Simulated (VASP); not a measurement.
# SiGe (Pmma) in VASP: G0W0 quasiparticle levels with LDA

Aim: the G0W0 quasiparticle levels of SiGe with LDA.

Everything below comes from runs of VASP 6.6.1. Logs are shortened: lines on timing, memory, paths and dates and some standing lists are left out, and cuts for length are marked.

## 1. The cell of the first run

Symmetry: Pmma, No. 51, orthorhombic system. The conventional cell has a = 3.925 Å, b = 3.931 Å, c = 5.537 Å, α = 90.00°, β = 90.00°, γ = 90.00°. Within 3.1 Å of Si (site symmetry mm2) lie 2 Si at 2.37 Å and 2 Ge at 2.40 Å. Within 3.2 Å of Ge (site symmetry mm2) lie 2 Si at 2.40 Å and 2 Ge at 2.44 Å.

## 2. G0W0 quasiparticle levels, LDA

The input, POSCAR:

```
SiGe
1.0
    3.9252813520      0.0000000000      0.0000000000
    0.0000000000      3.9305886215      0.0000000000
    0.0000000000      0.0000000000      5.5368564576
Si Ge
2 2
Direct
    0.7500000000      0.0000000000      0.8799877308
    0.2500000000      0.0000000000      0.1200122692
    0.2500000000      0.5000000000      0.3693836835
    0.7500000000      0.5000000000      0.6306163165
```

The input, INCAR.step1:

```
SYSTEM = SiGe
ALGO     = Normal         ! electronic algorithm
EDIFF    = 1E-8           ! SCF threshold, eV
ENCUT    = 500            ! plane-wave cutoff, eV
GGA      = CA             ! functional
ISMEAR   = 0              ! smearing method
LASPH    = .TRUE.         ! aspherical terms in the spheres
LCHARG   = .FALSE.        ! write CHGCAR
LREAL    = .FALSE.        ! projectors in reciprocal space
LWAVE    = .TRUE.         ! write WAVECAR
NELM     = 100            ! most SCF steps
PREC     = Accurate       ! precision mode
SIGMA    = 0.01           ! smearing width, eV
```

The input, INCAR.step2:

```
SYSTEM = SiGe
ALGO     = Exact          ! electronic algorithm
EDIFF    = 1E-8           ! SCF threshold, eV
ENCUT    = 500            ! plane-wave cutoff, eV
GGA      = CA             ! functional
ISMEAR   = 0              ! smearing method
ISTART   = 1            
LASPH    = .TRUE.         ! aspherical terms in the spheres
LCHARG   = .FALSE.        ! write CHGCAR
LOPTICS  = .TRUE.         ! frequency-dependent dielectric function
LREAL    = .FALSE.        ! projectors in reciprocal space
LWAVE    = .TRUE.         ! write WAVECAR
NBANDS   = 67             ! bands
NELM     = 1              ! most SCF steps
PREC     = Accurate       ! precision mode
SIGMA    = 0.01           ! smearing width, eV
```

The input, INCAR.step3:

```
SYSTEM = SiGe
ALGO     = EVGW0          ! electronic algorithm
EDIFF    = 1E-8           ! SCF threshold, eV
ENCUT    = 500            ! plane-wave cutoff, eV
ENCUTGW  = 60.0           ! cutoff of the response function
GGA      = CA             ! functional
ISMEAR   = 0              ! smearing method
ISTART   = 1            
LASPH    = .TRUE.         ! aspherical terms in the spheres
LCHARG   = .FALSE.        ! write CHGCAR
LREAL    = .FALSE.        ! projectors in reciprocal space
LWAVE    = .FALSE.        ! write WAVECAR
NBANDS   = 67             ! bands
NBANDSGW = 26           
NELMGW   = 1            
NOMEGA   = 48             ! frequency points
PREC     = Accurate       ! precision mode
PRECFOCK = Fast         
SIGMA    = 0.01           ! smearing width, eV
```

The input, KPOINTS:

```
k-points
0
G
  2 2 2
  0 0 0
```

Potentials or basis: VASP PAW LDA potentials, release 64 (Si_GW, Ge_d_GW).

Command:

```sh
$ cat potpaw_LDA.64/Si_GW/POTCAR potpaw_LDA.64/Ge_d_GW/POTCAR > POTCAR
$ cp INCAR.step1 INCAR
$ mpirun -np 1 vasp_std > vasp.out
$ cp INCAR.step2 INCAR
$ mpirun -np 1 vasp_std > vasp.out
$ cp INCAR.step3 INCAR
$ mpirun -np 1 vasp_std > vasp.out
```

OUTCAR:

```text
SYSTEM = SiGe
   EDIFF = 1E-8
   ENCUT = 500
   ENCUTGW = 60.0
   GGA = CA
   ISMEAR = 0
   ISTART = 1
   LASPH = .TRUE.
   LREAL = .FALSE.
   NELMGW = 1
   PREC = Accurate
   PRECFOCK = Fast

 ion  position               nearest neighbor table
   1  0.750  0.000  0.880-   2 2.37   2 2.37   4 2.40   4 2.40
   2  0.250  0.000  0.120-   1 2.37   1 2.37   3 2.40   3 2.40
   3  0.250  0.500  0.369-   2 2.40   2 2.40   4 2.44   4 2.44
   4  0.750  0.500  0.631-   1 2.40   1 2.40   3 2.44   3 2.44

  LATTYP: Found a simple orthorhombic cell.
 ALAT       =     3.9252813520
 B/A-ratio  =     1.0013520737
 C/A-ratio  =     1.4105629536

  Lattice vectors:

 A1 = (   3.9252813520,   0.0000000000,   0.0000000000)
 A2 = (   0.0000000000,   3.9305886215,   0.0000000000)
 A3 = (   0.0000000000,   0.0000000000,   5.5368564576)

Analysis of symmetry for initial positions (statically):
=====================================================================
 Subroutine PRICEL returns:
 Original cell was already a primitive cell.

 Routine SETGRP: Setting up the symmetry group for a
 simple orthorhombic supercell.

 Subroutine GETGRP returns: Found  8 space group operations
 (whereof  4 operations were pure point group operations)
 out of a pool of  8 trial point group operations.

The static configuration has the point symmetry C_2h.
 The point group associated with its full space group is D_2h.

Analysis of symmetry for dynamics (positions and initial velocities):
=====================================================================
 Subroutine PRICEL returns:
 Original cell was already a primitive cell.

 Routine SETGRP: Setting up the symmetry group for a
 simple orthorhombic supercell.

 Subroutine GETGRP returns: Found  8 space group operations
 (whereof  4 operations were pure point group operations)
 out of a pool of  8 trial point group operations.

The dynamic configuration has the point symmetry C_2h.
 The point group associated with its full space group is D_2h.

 Subroutine INISYM returns: Found  8 space group operations
 (whereof  4 operations are pure point group operations),
 and found     1 'primitive' translations

----------------------------------------------------------------------------------------

                                     Primitive cell

  volume of cell :      85.4263

[... 44 lines left out ...]

 Found      8 irreducible k-points:

 Following reciprocal coordinates:
            Coordinates               Weight
  0.000000  0.000000  0.000000      1.000000
  0.500000  0.000000  0.000000      1.000000
  0.000000  0.500000  0.000000      1.000000
  0.500000  0.500000  0.000000      1.000000
  0.000000  0.000000  0.500000      1.000000
  0.500000  0.000000  0.500000      1.000000
  0.000000  0.500000  0.500000      1.000000
  0.500000  0.500000  0.500000      1.000000
   k-points           NKPTS =      8   k-points in BZ     NKDIM =      8   number of bands    NBANDS=     67
   number of dos      NEDOS =    301   number of ions     NIONS =      4
   total plane-waves  NPLWV =  36000
   dimension x,y,z NGX =    30 NGY =   30 NGZ =   40
   dimension x,y,z NGXF=    60 NGYF=   60 NGZF=   80
   ions per type =               2   2
   NGX,Y,Z   is equivalent  to a cutoff of  12.71, 12.69, 12.01 a.u.
   NGXF,Y,Z  is equivalent  to a cutoff of  25.41, 25.38, 24.02 a.u.
 SYSTEM =  SiGe
   PREC   = accura    normal or accurate (medium, high low for compatibility)
   ISTART =      1    job   : 0-new  1-cont  2-samecut
   ICHARG =      0    charge: 1-file 2-atom 10-const
   ISPIN  =      1    spin polarized calculation?
   LNONCOLLINEAR =      F non collinear calculations
   LSORBIT =      F    spin-orbit coupling
   LASPH  =      T    aspherical Exc in radial PAW
   ENCUT  =  500.0 eV  36.75 Ry    6.06 a.u.   7.16  7.17 10.09*2*pi/ulx,y,z
   NELM   =     60;   NELMIN=  2; NELMDL=  0     # of ELM steps
   EDIFF  = 0.1E-07   stopping-criterion for ELM
   LREAL  =      F    real-space projection
   EDIFFG = 0.1E-06   stopping-criterion for IOM
   NSW    =      0    number of steps for IOM
   IBRION =     -1    ionic relax: 0-MD 1-quasi-New 2-CG
   NFREE  =      0    steps in history (QN), initial steepest desc. (CG)
   ISIF   =      0    stress and relaxation
   ISYM   =      3    0-nonsym 1-usesym 2-fastsym
   POTIM  = 0.5000    time-step for ionic-motion
   TEBEG  =    0.0;   TEEND  =   0.0 temperature during run
   PSTRESS=    0.0 pullay stress
   NELECT =      36.0000    total number of electrons
   NUPDOWN=      -1.0000    fix difference up-down
   EMIN   =  10.00;   EMAX   =-10.00  energy-range for DOS
   EFERMI =   0.00;   METHOD = LEGACY
   ISMEAR =     0;   SIGMA  =   0.01  broadening in eV -4-tet -1-fermi 0-gaus
   EFERMI_NEDOS =   21; number of points for ismear=-14 and -15
   IALGO  =     38    algorithm
   IMIX   =      4    mixing-type and parameters
     AMIX     =   0.40;   BMIX     =  1.00
     AMIX_MAG =   1.60;   BMIX_MAG =  1.00
  volume/ion in A,a.u.               =      21.36       144.12
  Fermi-wavevector in a.u.,A,eV,Ry     =   1.227378  2.319409 20.496599  1.506458
  Thomas-Fermi vector in A             =   2.362344
   LORBIT       =      0    0 simple, 1 ext, 2 COOP (PROOUT), +10 PAW based schemes
   GGA     = CA    functional components
   LHFCALC =     T    Hartree Fock is set to
   PRECFOCK=fast      Normal, Fast or Accurate (Low or Medium for compatibility)
   ENCUT4O =  -1.0   cutoff for four orbital integrals eV
   NKREDX  =     1    reduce k-point grid by
   NKREDY  =     1    reduce k-point grid by
   NKREDZ  =     1    reduce k-point grid by
   AEXX    =    1.0000 exact exchange contribution
   HFSCREEN=    0.0000 screening length (either q_TF or 0.3 A-1)
   HFSCREENC=   0.0000 screening length for correlation (either q_TF or 0.3 A-1)
   ENCUTFOCK=  -1.0 apply spherical cutoff to Coloumb kernel
   IVDW    =     0    specifies the selected vdW correction
   LEPSILON=     F    determine dielectric tensor
   LRPA    =     F    only Hartree local field effects (RPA)
   LRPAFORCE           =     F    calculate RPA forces
   ENCUTGW             =  60.0    cutoff for response function in eV
   ENCUTGWSOFT         =  48.0    soft cutoff for Coulomb kernel in GW response function in eV
   ENCUTLF             =  -1.0    cutoff for local field effects
   NELMGW              =     1    number of iterations in solving QP/BSE equation
   NELMHF              =     1    number of iterations in the inner HF iteration
   NKREDLFX            =     1    NKREDLFY  =   1   NKREDLFZ  =   1
 non-spin polarized calculation
 Gauss-broadening in eV      SIGMA  =   0.01
  energy-cutoff  :      500.00
  volume of cell :       85.43
 maximum number of plane-waves:      2212
 NGX is ok and might be reduce to    30
  NGX = 16; NGY = 16; NGZ = 24
   NGX = 15   NGY = 15   NGZ = 21
 maximum number of plane-waves:       102
 NGX is ok and might be reduce to    10

 QP shifts <psi_nk| G(iteration)W_0 |psi_nk>: iteration 1
 for sc-GW calculations column KS-energies equals QP-energies in previous step
 and V_xc(KS)=  KS-energies - (<T + V_ion + V_H > + <T+V_H+V_ion>^1  + <V_x>^1)

 k-point   1 :       0.0000    0.0000    0.0000
  band No.  KS-energies  QP-energies   sigma(KS)   V_xc(KS)     V^pw_x(r,r')   Z            occupation Imag(sigma)

      1     -20.5889     -24.5702     -29.0690     -23.1077     -37.9487       0.6679       2.0000       0.3959
      2     -20.4999     -24.4780     -29.1041     -23.1398     -37.9442       0.6670       2.0000       0.3865
      3     -20.4801     -24.4694     -29.1059     -23.1439     -37.9568       0.6691       2.0000       0.3970
      4     -20.4495     -24.4957     -29.2283     -23.1969     -38.0498       0.6709       2.0000       0.4043
      5     -20.4283     -24.4519     -29.1961     -23.1767     -38.0290       0.6684       2.0000       0.3819
      6     -20.3997     -24.4617     -29.2915     -23.2414     -38.0959       0.6714       2.0000       0.3796
[... 228 lines left out ...]
     25       8.9206       9.5811      -9.4581     -10.3217      -4.9362       0.7648       0.0000      -0.2186
     26       8.9206       9.5811      -9.4581     -10.3217      -4.9362       0.7648       0.0000      -0.2186
```

Run time: 4.3 min. Hardware: 1 thread of Intel Xeon 6975P-C (Granite Rapids), shared host; peak memory 1.1 GiB.

Results:

```
Band gap on the k mesh, mean-field level : 0.21 eV, indirect (least direct gap 0.40 eV)
Quasiparticle gap                        : 0.53 eV
Least direct quasiparticle gap           : 0.74 eV
```

Caveat: the k points lie up to 0.80 Å⁻¹ apart; bands, screening cutoff and mesh are small and nothing is extrapolated, so the quasiparticle values aren't converged. A k mesh can miss the band edges.
